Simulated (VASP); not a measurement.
# SiAsPb (P4/nmm) in VASP: further runs, part 2 of 2

VASP 6.6.1.

**3. Relaxation of cell and atoms, PBE**

File INCAR:

```
SYSTEM = SiAsPb
PREC = Accurate ; ENCUT = 600
EDIFF = 1E-7 ; ISMEAR = -1
SIGMA = 0.1 ; LREAL = .FALSE.
LASPH = .TRUE. ; NELM = 100
ALGO = Normal ; ISIF = 3
LWAVE = .FALSE. ; LCHARG = .FALSE.
GGA = PE ; IBRION = 2
NSW = 60 ; EDIFFG = -0.01
```

File KPOINTS:

```
Automatic mesh
0
G
  5 5 2
  0 0 0
```

File POSCAR:

```
SiAsPb
1.0
    3.7740220000      0.0000000000      0.0000000000
    0.0000000000      3.7740220000      0.0000000000
    0.0000000000      0.0000000000      8.4745610000
Si As Pb
2 2 2
Direct
    0.0000000000      0.0000000000      0.0000000000
    0.5000000000      0.5000000000      0.0000000000
    0.5000000000      0.0000000000      0.6090000000
    0.0000000000      0.5000000000      0.3910000000
    0.5000000000      0.0000000000      0.2560000000
    0.0000000000      0.5000000000      0.7440000000
```

Potentials or basis: VASP PAW PBE potentials, release 64 (Si, As, Pb_d).

Run with:

```sh
> cat potpaw_PBE.64/Si/POTCAR potpaw_PBE.64/As/POTCAR potpaw_PBE.64/Pb_d/POTCAR > POTCAR
> mpirun -np 1 vasp_std > vasp.out
```

OUTCAR:

```text
SYSTEM = SiAsPb
   PREC = Accurate
   ENCUT = 600
   EDIFF = 1E-7
   ISMEAR = -1
   LREAL = .FALSE.
   LASPH = .TRUE.
   NELM = 100
   ISIF = 3
   GGA = PE
   IBRION = 2
   NSW = 60
   EDIFFG = -0.01

 ion  position               nearest neighbor table
   1  0.000  0.000  0.000-   2 2.67   2 2.67   2 2.67   2 2.67   6 2.88   6 2.88   5 2.88   5 2.88

   2  0.500  0.500  0.000-   1 2.67   1 2.67   1 2.67   1 2.67   5 2.88   6 2.88   6 2.88   5 2.88

   3  0.500  0.000  0.609-   6 2.90   6 2.90   6 2.90   6 2.90   5 2.99
   4  0.000  0.500  0.391-   5 2.90   5 2.90   5 2.90   5 2.90   6 2.99
   5  0.500  0.000  0.256-   1 2.88   2 2.88   2 2.88   1 2.88   4 2.90   4 2.90   4 2.90   4 2.90
                             3 2.99
   6  0.000  0.500  0.744-   1 2.88   2 2.88   1 2.88   2 2.88   3 2.90   3 2.90   3 2.90   3 2.90
                             4 2.99

  LATTYP: Found a simple tetragonal cell.
 ALAT       =     3.7740220000
 C/A-ratio  =     2.2454985689

  Lattice vectors:

 A1 = (   3.7740220000,   0.0000000000,   0.0000000000)
 A2 = (   0.0000000000,   3.7740220000,   0.0000000000)
 A3 = (   0.0000000000,   0.0000000000,   8.4745610000)

Analysis of symmetry for initial positions (statically):
=====================================================================
 Subroutine PRICEL returns:
 Original cell was already a primitive cell.

 Routine SETGRP: Setting up the symmetry group for a
 simple tetragonal supercell.

 Subroutine GETGRP returns: Found 16 space group operations
 (whereof  8 operations were pure point group operations)
 out of a pool of 16 trial point group operations.

The static configuration has the point symmetry D_2d.
 The point group associated with its full space group is D_4h.

Analysis of symmetry for dynamics (positions and initial velocities):
=====================================================================
 Subroutine PRICEL returns:
 Original cell was already a primitive cell.

 Routine SETGRP: Setting up the symmetry group for a
 simple tetragonal supercell.
[... 113 lines left out ...]
   NUPDOWN=      -1.0000    fix difference up-down
   EMIN   =  10.00;   EMAX   =-10.00  energy-range for DOS
   EFERMI =   0.00;   METHOD = LEGACY
   ISMEAR =    -1;   SIGMA  =   0.10  broadening in eV -4-tet -1-fermi 0-gaus
   EFERMI_NEDOS =   21; number of points for ismear=-14 and -15
   IALGO  =     38    algorithm
   IMIX   =      4    mixing-type and parameters
     AMIX     =   0.40;   BMIX     =  1.00
     AMIX_MAG =   1.60;   BMIX_MAG =  1.00
  volume/ion in A,a.u.               =      20.12       135.76
  Fermi-wavevector in a.u.,A,eV,Ry     =   1.186913  2.242940 19.167365  1.408762
  Thomas-Fermi vector in A             =   2.323075
   LORBIT       =      0    0 simple, 1 ext, 2 COOP (PROOUT), +10 PAW based schemes
   GGA     = PE    functional components
   LHFCALC =     F    Hartree Fock is set to
   AEXX    =    0.0000 exact exchange contribution
   IVDW    =     0    specifies the selected vdW correction
   LEPSILON=     F    determine dielectric tensor
   LRPA    =     F    only Hartree local field effects (RPA)
 conjugate gradient relaxation of ions
 non-spin polarized calculation
  energy-cutoff  :      600.00
  volume of cell :      120.71
 maximum number of plane-waves:      4050
 NGX is ok and might be reduce to    30

--------------------------------------- Ionic step        1  -------------------------------------------

 number of electron      46.0000011 magnetization

 Free energy of the ion-electron system (eV)
  ---------------------------------------------------
  ext. energy  EPLUGINS =         0.00000000
  ---------------------------------------------------
  free energy    TOTEN  =       -23.50217756 eV

  energy without entropy =      -23.40482112  energy(sigma->0) =      -23.45349934

------------------------ aborting loop because EDIFF is reached ----------------------------------------

  FORCE on cell =-STRESS in cart. coord.  units (eV):
  Direction    XX          YY          ZZ          XY          YZ          ZX
  --------------------------------------------------------------------------------------
  -------------------------------------------------------------------------------------
  Total        7.0998864      7.0998864     14.5053795      0.0000000     -0.0000000      0.0000000
  in kB       94.2401388     94.2401388    192.5367399      0.0000000     -0.0000000      0.0000000
  external PRESSURE =     127.0056725 kB  Pullay stress =       0.0000000 kB
[... 838 lines left out ...]
     26       5.7357      1.89815
     27       6.8280      0.00067

[... ionic steps 4 to 28 ...]

--------------------------------------- Ionic step       29  -------------------------------------------

 number of electron      46.0000012 magnetization

------------------------ aborting loop because EDIFF is reached ----------------------------------------
[... 75 lines left out ...]
--------------------------------------- Ionic step       31  -------------------------------------------

 number of electron      46.0000011 magnetization

 Free energy of the ion-electron system (eV)
  ---------------------------------------------------
  ext. energy  EPLUGINS =         0.00000000
  ---------------------------------------------------
  free energy    TOTEN  =       -25.91636810 eV

  energy without entropy =      -25.82758387  energy(sigma->0) =      -25.87197598

 E-fermi :   6.5694     XC(G=0): -10.0933

 val. band max:        6.5675992206   @ k =   0.4000   0.4000   0.5000
 cond. band min:       6.6500533631   @ k =   0.2000   0.2000   0.5000
 fundamental gap:      0.0824541425
 Fermi energy:         6.5693610911
[... 391 lines left out ...]
  FREE ENERGIE OF THE ION-ELECTRON SYSTEM (eV)
  ---------------------------------------------------
  free  energy   TOTEN  =       -25.9163680969 eV

  energy  without entropy=      -25.8275838656  energy(sigma->0) =      -25.87197598

 reached required accuracy - stopping structural energy minimisation
```

OSZICAR:

```text
N       E                     dE             d eps       ncg     rms          rms(c)
DAV:   1     0.462432945224E+03    0.46243E+03   -0.23142E+04   648   0.198E+03
DAV:   2     0.260314601130E+02   -0.43640E+03   -0.42901E+03   651   0.472E+02
DAV:   3    -0.214502978555E+02   -0.47482E+02   -0.45764E+02   855   0.166E+02
[... 343 lines left out ...]
DAV:   3    -0.259163704161E+02    0.17819E-04   -0.70483E-05   820   0.102E-01    0.412E-03
DAV:   4    -0.259163694409E+02    0.97521E-06   -0.41701E-06   966   0.150E-02    0.253E-03
DAV:   5    -0.259163685316E+02    0.90935E-06   -0.51106E-07   627   0.514E-03    0.106E-03
DAV:   6    -0.259163680832E+02    0.44839E-06   -0.10812E-07   342   0.305E-03    0.318E-04
DAV:   7    -0.259163680969E+02   -0.13710E-07   -0.33122E-08   330   0.260E-03
  31 F= -.25916368E+02 E0= -.25871976E+02  d E =-.213689E-04
```

Run time: 10 min. Hardware: 1 thread of AMD EPYC 9R45 (Zen 5), shared host; peak memory 0.25 GiB.

Results:

```
Free energy                           : -25.9164 eV
Relaxed volume                        : 23.38 Å³/atom
Relaxed cell                          : a = 3.608 Å, b = 3.608 Å, c = 10.780 Å, α = 90.00°, β = 90.00°, γ = 90.00°
Space group after relaxing (to 0.1 Å) : P4/nmm (No. 129)
Energy gained by relaxing             : 402.4 meV/atom
Ionic steps                           : 31
Pressure after relaxing               : 0.0 GPa
Largest force after relaxing          : 0.007 eV/Å
Band gap on the k mesh                : zero (bands 23 and 24 overlap by 2.48 eV)
```

Forces in eV/Å, atoms in the order of the input:
```
Si   0.000  0.000  0.000
Si   0.000  0.000  0.000
As   0.000  0.000 -0.001
As   0.000  0.000  0.001
Pb   0.000  0.000  0.007
Pb   0.000  0.000 -0.007
```

The path:
```tsv
step	energy change (eV)	largest force (eV/Å)	pressure (GPa)	volume (Å³)
1	0.0000	0.8952	12.70	120.71
2	-0.8457	0.5591	-3.73	150.61
3	-0.9135	0.6324	-1.20	142.91
4	-1.0791	0.6600	-0.81	141.40
5	-1.4179	0.8157	1.24	136.07
6	-1.5484	0.7436	-0.59	140.07
7	-1.6443	1.0025	-2.14	144.35
8	-1.8468	1.1372	-4.33	152.92
9	-1.3910	0.7150	-5.38	170.04
10	-1.9493	0.8692	-4.58	155.12
11	-1.9925	0.7364	-4.43	155.13
12	-2.0622	0.3974	-3.98	155.13
13	-2.0680	0.3777	-3.74	155.12
14	-2.1133	0.4043	-3.29	153.31
15	-2.2158	0.4895	-1.78	147.97
16	-2.2509	0.6691	2.03	137.61
17	-2.2661	0.6028	0.52	141.35
18	-2.2851	0.5836	0.45	141.21
19	-2.3305	0.5176	0.29	140.77
20	-2.3615	0.3864	0.27	139.77
21	-2.3875	0.2591	-0.06	140.24
22	-2.4088	0.1389	-0.64	141.33
23	-2.4118	0.0437	0.46	139.04
24	-2.4130	0.0780	0.07	139.83
25	-2.4137	0.0484	0.04	139.99
26	-2.4141	0.0113	0.00	140.22
27	-2.4141	0.0120	-0.01	140.26
28	-2.4142	0.0109	0.01	140.25
29	-2.4142	0.0103	0.02	140.23
30	-2.4142	0.0102	0.02	140.23
31	-2.4142	0.0068	-0.01	140.31
```

Final structure:
```
Si As Pb
1.0
     3.60777    0.00000    0.00000
     0.00000    3.60777    0.00000
     0.00000    0.00000   10.77971
Si As Pb
2 2 2
Direct
  0.00000 0.00000 0.00000
  0.50000 0.50000 0.00000
  0.50000 0.00000 0.54199
  0.00000 0.50000 0.45801
  0.50000 0.00000 0.23775
  0.00000 0.50000 0.76225
```

Caveat: the k points lie up to 0.35 Å⁻¹ apart in the final cell, too coarse for converged energies and pressures of a metal; the volume moved by over 15 % at a fixed basis, so the end points are rough; spin-orbit coupling is left out, which moves the levels of the heavy elements.

The gap in the log of VASP goes by the Fermi energy; the results here count the filled bands.